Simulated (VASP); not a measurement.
# MnAu (P4/mmm) in VASP: single point with LDA

Aim: the single point of MnAu with LDA.

Everything below comes from runs of VASP 6.6.1. Logs are shortened: lines on timing, memory, paths and dates and some standing lists are left out, and cuts for length are marked.

## Step 1: The cell of the first run

The structure is tetragonal, space group P4/mmm (No. 123). The conventional cell has a = 3.189 Å, b = 3.189 Å, c = 3.310 Å, α = 90.00°, β = 90.00°, γ = 90.00°. Mn (site symmetry 4/mmm) has 8 Au at 2.80 Å and 6 Mn at 3.19 to 3.31 Å within 3.7 Å. Within 3.7 Å of Au (site symmetry 4/mmm) lie 8 Mn at 2.80 Å and 6 Au at 3.19 to 3.31 Å.

## Step 2: Single point, LDA, collinear spin, antiferromagnetic start

The input, INCAR:

```
  PREC = Accurate
  ENCUT = 500
  EDIFF = 1E-6
  ISMEAR = -1
  SIGMA = 0.025
  LREAL = F
  LASPH = T
  NELM = 200
  ALGO = Normal
  ISIF = 2
  LWAVE = F
  LCHARG = T
  ISPIN = 2
  MAGMOM = 3.9 -3.9 0 0
  LORBIT = 11
  LMAXMIX = 4
  LELF = T
  LVHAR = T
  NBANDS = 36
  GGA_COMPAT = F
```

The input, KPOINTS:

```
regular mesh
0
Gamma
  8 8 8
```

The input, POSCAR:

```
MnAu
1.0
    3.1887250000     -3.1887250000      0.0000000000
    3.1887250000      3.1887250000      0.0000000000
    3.1887250000      0.0000000000      3.3098630000
Mn Au
2 2
Direct
    0.7500000000      0.2500000000      0.5000000000
    0.2500000000      0.7500000000      0.5000000000
    0.0000000000      0.0000000000      0.0000000000
    0.5000000000      0.5000000000      0.0000000000
```

Potentials or basis: VASP PAW LDA potentials, release 64 (Mn_pv, Au).

On the command line:

```sh
$ cat potpaw_LDA.64/Mn_pv/POTCAR potpaw_LDA.64/Au/POTCAR > POTCAR
$ mpirun -np 1 vasp_std > vasp.out
```

OUTCAR:

```text
PREC = Accurate
   ENCUT = 500
   EDIFF = 1E-6
   ISMEAR = -1
   LREAL = F
   LASPH = T
   NELM = 200
   ISIF = 2
   ISPIN = 2
   LORBIT = 11

 ion  position               nearest neighbor table
   1  0.750  0.250  0.500-   4 2.80   3 2.80   3 2.80   4 2.80   3 2.80   4 2.80   4 2.80   3 2.80

   2  0.250  0.750  0.500-   3 2.80   4 2.80   3 2.80   4 2.80   3 2.80   4 2.80   3 2.80   4 2.80

   3  0.000  0.000  0.000-   1 2.80   2 2.80   1 2.80   2 2.80   1 2.80   2 2.80   1 2.80   2 2.80
                             4 3.19   4 3.19   4 3.19   4 3.19   4 3.31   4 3.31
   4  0.500  0.500  0.000-   2 2.80   1 2.80   1 2.80   2 2.80   1 2.80   2 2.80   2 2.80   1 2.80
                             3 3.19   3 3.19   3 3.19   3 3.19   3 3.31   3 3.31

  LATTYP: Found a body centered tetragonal cell.
 ALAT       =     4.5095381417
 C/A-ratio  =     1.4679387982

  Lattice vectors:

 A1 = (   0.0000000000,  -3.1887250000,  -3.3098630000)
 A2 = (   0.0000000000,   3.1887250000,  -3.3098630000)
 A3 = (   3.1887250000,   0.0000000000,   3.3098630000)

Analysis of symmetry for initial positions (statically):
=====================================================================
 Subroutine PRICEL returns following result:

  LATTYP: Found a simple tetragonal cell.
 ALAT       =     3.1887250000
 C/A-ratio  =     1.0379894786
[... 12 lines left out ...]
 Subroutine GETGRP returns: Found 16 space group operations
 (whereof 16 operations were pure point group operations)
 out of a pool of 16 trial point group operations.

The static configuration has the point symmetry D_4h.

Analysis of symmetry for dynamics (positions and initial velocities):
=====================================================================
 Subroutine PRICEL returns following result:

  LATTYP: Found a simple tetragonal cell.
 ALAT       =     3.1887250000
 C/A-ratio  =     1.0379894786
[... 12 lines left out ...]
 Subroutine GETGRP returns: Found 16 space group operations
 (whereof 16 operations were pure point group operations)
 out of a pool of 16 trial point group operations.

The dynamic configuration has the point symmetry D_4h.

Analysis of structural, dynamic, and magnetic symmetry:
=====================================================================
 Subroutine PRICEL returns following result:

  LATTYP: Found a simple tetragonal cell.
 ALAT       =     3.1887250000
 C/A-ratio  =     1.0379894786
[... 12 lines left out ...]
 Subroutine GETGRP returns: Found 16 space group operations
 (whereof 16 operations were pure point group operations)
 out of a pool of 16 trial point group operations.

The overall configuration has the point symmetry D_4h.

 Subroutine INISYM returns: Found 16 space group operations
 (whereof 16 operations are pure point group operations),
 and found     2 'primitive' translations

----------------------------------------------------------------------------------------

                                     Primitive cell

  volume of cell :      33.6546

  direct lattice vectors                    reciprocal lattice vectors
     0.000000000 -3.188725000  0.000000000     0.000000000 -0.313604968  0.000000000
     3.188725000  0.000000000  0.000000000     0.313604968  0.000000000  0.000000000
     0.000000000  0.000000000  3.309863000     0.000000000  0.000000000  0.302127309

  length of vectors
     3.188725000  3.188725000  3.309863000     0.313604968  0.313604968  0.302127309

  position of ions in fractional coordinates (direct lattice)
     0.500000000  0.500000000  0.500000000
     0.000000000  0.000000000  0.000000000

  ion indices of the primitive-cell ions
   primitive index   ion index
                 1           1
                 2           3

----------------------------------------------------------------------------------------

 KPOINTS: regular mesh

Automatic generation of k-mesh.
 Grid dimensions read from file:
 generate k-points for:    8    8    8

 Generating k-lattice:

  Cartesian coordinates                     Fractional coordinates (reciprocal lattice)
     0.019600310 -0.019600310 -0.018882957     0.125000000  0.000000000  0.000000000
     0.019600310  0.019600310 -0.018882957     0.000000000  0.125000000  0.000000000
     0.000000000  0.000000000  0.037765914     0.000000000  0.000000000  0.125000000

  Length of vectors
     0.033539684  0.033539684  0.037765914

  Shift w.r.t. Gamma in fractional coordinates (k-lattice)
     0.000000000  0.000000000  0.000000000

 Subroutine IBZKPT returns following result:
 ===========================================

 Found     59 irreducible k-points:

 Following reciprocal coordinates:
            Coordinates               Weight
  0.000000  0.000000  0.000000      1.000000
  0.125000  0.000000  0.000000      8.000000
  0.250000  0.000000  0.000000      8.000000
  0.375000  0.000000  0.000000      8.000000
  0.500000  0.000000  0.000000      4.000000
  0.125000  0.125000  0.000000      8.000000
[... 16 lines left out ...]
  0.250000  0.000000  0.125000      4.000000
  0.375000  0.000000  0.125000      8.000000
 [... further k-points ...]
   k-points           NKPTS =     59   k-points in BZ     NKDIM =     59   number of bands    NBANDS=     36
   number of dos      NEDOS =    301   number of ions     NIONS =      4
   total plane-waves  NPLWV =  46656
   dimension x,y,z NGX =    36 NGY =   36 NGZ =   36
   dimension x,y,z NGXF=    72 NGYF=   72 NGZF=   72
   ions per type =               2   2
   NGX,Y,Z   is equivalent  to a cutoff of  13.27, 13.27, 13.02 a.u.
   NGXF,Y,Z  is equivalent  to a cutoff of  26.54, 26.54, 26.04 a.u.
 SYSTEM =  unknown system
   PREC   = accura    normal or accurate (medium, high low for compatibility)
   ISTART =      0    job   : 0-new  1-cont  2-samecut
   ICHARG =      2    charge: 1-file 2-atom 10-const
   ISPIN  =      2    spin polarized calculation?
   LNONCOLLINEAR =      F non collinear calculations
   LSORBIT =      F    spin-orbit coupling
   LASPH  =      T    aspherical Exc in radial PAW
   ENCUT  =  500.0 eV  36.75 Ry    6.06 a.u.   8.22  8.22  8.38*2*pi/ulx,y,z
   NELM   =    200;   NELMIN=  2; NELMDL= -5     # of ELM steps
   EDIFF  = 0.1E-05   stopping-criterion for ELM
   LREAL  =      F    real-space projection
   EDIFFG = 0.1E-04   stopping-criterion for IOM
   NSW    =      0    number of steps for IOM
   IBRION =     -1    ionic relax: 0-MD 1-quasi-New 2-CG
   NFREE  =      0    steps in history (QN), initial steepest desc. (CG)
   ISIF   =      2    stress and relaxation
   ISYM   =      2    0-nonsym 1-usesym 2-fastsym
   POTIM  = 0.5000    time-step for ionic-motion
   TEBEG  =    0.0;   TEEND  =   0.0 temperature during run
   PSTRESS=    0.0 pullay stress
   NELECT =      48.0000    total number of electrons
   NUPDOWN=      -1.0000    fix difference up-down
   EMIN   =  10.00;   EMAX   =-10.00  energy-range for DOS
   EFERMI =   0.00;   METHOD = LEGACY
   ISMEAR =    -1;   SIGMA  =   0.03  broadening in eV -4-tet -1-fermi 0-gaus
   EFERMI_NEDOS =   21; number of points for ismear=-14 and -15
   IALGO  =     38    algorithm
   IMIX   =      4    mixing-type and parameters
     AMIX     =   0.40;   BMIX     =  1.00
     AMIX_MAG =   1.60;   BMIX_MAG =  1.00
  volume/ion in A,a.u.               =      16.83       113.56
  Fermi-wavevector in a.u.,A,eV,Ry     =   1.462617  2.763945 29.106231  2.139248
  Thomas-Fermi vector in A             =   2.578809
   LORBIT       =     11    0 simple, 1 ext, 2 COOP (PROOUT), +10 PAW based schemes
   GGA     = CA    functional components
   LHFCALC =     F    Hartree Fock is set to
   AEXX    =    0.0000 exact exchange contribution
   IVDW    =     0    specifies the selected vdW correction
   LEPSILON=     F    determine dielectric tensor
   LRPA    =     F    only Hartree local field effects (RPA)
 spin polarized calculation
  energy-cutoff  :      500.00
  volume of cell :       67.31
 maximum number of plane-waves:      1725
 NGX is ok and might be reduce to    36

 number of electron      47.9999997 magnetization      -0.0000000

 number of electron      47.9999997 magnetization       0.0000000

 Free energy of the ion-electron system (eV)
  ---------------------------------------------------
  ext. energy  EPLUGINS =         0.00000000
  ---------------------------------------------------
  free energy    TOTEN  =       -27.72691626 eV

  energy without entropy =      -27.72169843  energy(sigma->0) =      -27.72430735

 E-fermi :   7.8833     XC(G=0): -12.4113

 val. band max:        7.8649899136   @ k =   0.0000   0.0000   0.3750
 cond. band min:       7.8904129548   @ k =   0.3750   0.1250   0.0000
 fundamental gap:      0.0254230412
 Fermi energy:         7.8832870782

 spin component 1

 k-point     1 :       0.0000    0.0000    0.0000
  band No.  band energies     occupation
      1     -41.6542      1.00000
      2     -41.6514      1.00000
      3     -41.6514      1.00000
      4     -37.9711      1.00000
      5     -37.9711      1.00000
      6     -37.9662      1.00000
[... 925 lines left out ...]
     35      15.6747      0.00000
     36      16.7477      0.00000

 [... further k-points ...]

 spin component 2

 k-point     1 :       0.0000    0.0000    0.0000
  band No.  band energies     occupation
      1     -41.6542      1.00000
      2     -41.6514      1.00000
      3     -41.6514      1.00000
      4     -37.9711      1.00000
      5     -37.9711      1.00000
      6     -37.9662      1.00000
[... 925 lines left out ...]
     35      15.6747      0.00000
     36      16.7477      0.00000

 [... further k-points ...]

------------------------ aborting loop because EDIFF is reached ----------------------------------------

  FORCE on cell =-STRESS in cart. coord.  units (eV):
  Direction    XX          YY          ZZ          XY          YZ          ZX
  --------------------------------------------------------------------------------------
  -------------------------------------------------------------------------------------
  Total       -6.2441126     -6.2441126     -6.3024170      0.0000000      0.0000000     -0.0000000
  in kB     -148.6302330   -148.6302330   -150.0180687      0.0000000      0.0000000     -0.0000000
  external PRESSURE =    -149.0928449 kB  Pullay stress =       0.0000000 kB

 VOLUME and BASIS-vectors are now :
 -----------------------------------------------------------------------------
  energy-cutoff  :      500.00
  volume of cell :       67.31
      direct lattice vectors                 reciprocal lattice vectors
     3.188725000 -3.188725000  0.000000000     0.156802484 -0.156802484 -0.151063654
     3.188725000  3.188725000  0.000000000     0.156802484  0.156802484 -0.151063654
     3.188725000  0.000000000  3.309863000     0.000000000  0.000000000  0.302127309

 POSITION                                       TOTAL-FORCE (eV/Angst)
 -----------------------------------------------------------------------------------
      4.78309     -1.59436      1.65493        -0.000000     -0.000000     -0.000000
      4.78309      1.59436      1.65493        -0.000000     -0.000000     -0.000000
      0.00000      0.00000      0.00000         0.000000     -0.000000     -0.000000
      3.18872      0.00000      0.00000         0.000000      0.000000      0.000000
 -----------------------------------------------------------------------------------
    total drift:                                0.000000     -0.000000      0.000000

  FREE ENERGIE OF THE ION-ELECTRON SYSTEM (eV)
  ---------------------------------------------------
  free  energy   TOTEN  =       -27.7269162630 eV

  energy  without entropy=      -27.7216984308  energy(sigma->0) =      -27.72430735

 total charge

# of ion       s       p       d       tot
------------------------------------------
    1        0.271   6.200   4.939  11.410
    2        0.271   6.200   4.939  11.410
    3        0.667   0.385   8.639   9.691
    4        0.667   0.385   8.639   9.691
--------------------------------------------------
tot          1.876  13.169  27.155  42.201

 magnetization (x)

# of ion       s       p       d       tot
------------------------------------------
    1        0.037   0.025   3.707   3.769
    2       -0.037  -0.025  -3.707  -3.769
    3        0.000   0.000   0.000   0.000
    4        0.000   0.000   0.000   0.000
--------------------------------------------------
tot         -0.000   0.000   0.000   0.000
```

Run time: 7.2 min. Hardware: 1 thread of Oxide Virtual Turin-like, shared host; peak memory 0.28 GiB.

Results:

| Property | Result |
| --- | --- |
| Free energy | -27.7269 eV |
| Pressure | -14.9 GPa |
| Band gap on the k mesh | zero (filled and empty bands overlap) |
| Net moment | 0.00 μB per cell |
| Site moments | Mn +3.77, -3.77; Au +0.00 μB |
| Valence electrons inside the program's atomic spheres | Mn 11.41; Au 9.69 |

Caveat: the cell stands under tension; the antiferromagnetic order is the one typed at the start, and another may lie lower; spin-orbit coupling is left out, which moves the levels of the heavy elements.

The gap in the log of VASP goes by the Fermi energy; the results here count the filled bands.